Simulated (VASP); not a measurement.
A run of VASP 6.6.1 is set up as follows.

Contents of INCAR:

```
PREC = Accurate
ENCUT = 500
EDIFF = 1E-6
ISMEAR = 0
SIGMA = 0.1
LREAL = F
LASPH = T
NELM = 200
ALGO = Normal
ISIF = 2
LWAVE = F
LCHARG = F
ISPIN = 2
MAGMOM = 0 0 0.5
LORBIT = 11
GGA = PE
NBANDS = 29
GGA_COMPAT = F
```

KPOINTS

```
Automatic mesh
0
Gamma
  6 6 6
```

Contents of POSCAR:

```
Hg
1.0
    4.5400020208      0.0000000000      0.0000000000
   -2.2700010104      3.9317570832      0.0000000000
    0.0000000000      0.0000000000      3.8700000000
Hg
3
Direct
    0.3333333333      0.6666666667      0.5000000000
    0.0000000000      0.0000000000      0.0000000000
    0.6666666667      0.3333333333      0.5000000000
```

Potentials or basis: VASP PAW PBE potentials, release 64 (Hg).

Run with:

```sh
$ cat potpaw_PBE.64/Hg/POTCAR > POTCAR
$ mpirun -np 1 vasp_std > vasp.out
```

(1) What does it give for the band gap on the k mesh?

(2) What does it give for the pressure?

(3) Estimate the net moment.

## Answers

(1) zero (filled and empty bands overlap).

(2) 13.8 GPa.

(3) 0.00 μB per cell.

Caveat: the stress differs along the axes, from 5 to 18 GPa; spin-orbit coupling is left out, which moves the levels of the heavy elements.

The PBE single point behind this (3 atoms in its input) took 78 s of wall time on one MPI rank of Intel Xeon Platinum 8259CL (Skylake/Cascade Lake). The host was shared with other jobs, which can slow a run.
